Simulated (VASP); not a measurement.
Sc2NF3, 6 atoms in the cell. It takes space group P-4m2 (No. 115, tetragonal). Conventional cell: a = 3.800 Å, b = 3.800 Å, c = 5.400 Å, α = 90.00°, β = 90.00°, γ = 90.00°. Sc (site symmetry 2mm) has 2 N at 2.27 Å and 6 F at 2.27 to 2.39 Å within 3.0 Å. N (site symmetry -4m2) has 4 Sc at 2.27 Å and 6 F at 2.69 to 2.70 Å within 3.0 Å. Within 3.0 Å of F (site symmetry -4m2) lie 4 Sc at 2.27 Å and 4 N at 2.69 Å and 2 F at 2.70 Å. Within 3.2 Å of F (site symmetry -4m2) lie 4 Sc at 2.39 Å and 4 F at 2.69 Å and 2 N at 2.70 Å. Within 3.2 Å of F (site symmetry -4m2) lie 4 Sc at 2.39 Å and 6 F at 2.69 to 2.70 Å. 

| Item | Value |
| --- | --- |
| Program | VASP 6.6.1 |
| Task | relaxation of cell and atoms |
| Functional | PBE |
| Potentials or basis | VASP PAW PBE potentials, release 64 (Sc_sv, N, F) |
| Cutoff | 600 eV |
| k mesh | 3 × 3 × 2 |
| Occupations | gaussian, width 0.15 eV |
| Spin | no spin polarisation |
| Dipole correction | no |
| Further INCAR settings | ALGO = Normal; EDIFF = 1e-07; IBRION = 2; EDIFFG = -0.08; NSW = 36; ISIF = 3 |

Potentials or basis: VASP PAW PBE potentials, release 64 (Sc_sv, N, F).

Launch:

```bash
$ cat potpaw_PBE.64/Sc_sv/POTCAR potpaw_PBE.64/N/POTCAR potpaw_PBE.64/F/POTCAR > POTCAR
$ mpirun -np 1 vasp_std > vasp.out
```

Hardware: 1 thread of Intel Xeon 8481C (shared host).

Problem. How long does it take, and how much memory?

Solution. Wall time 120 s on 1 thread of Intel Xeon 8481C (shared host), peak memory 0.21 GiB. Counts: scf iterations 57, k points 6, ion steps 5.
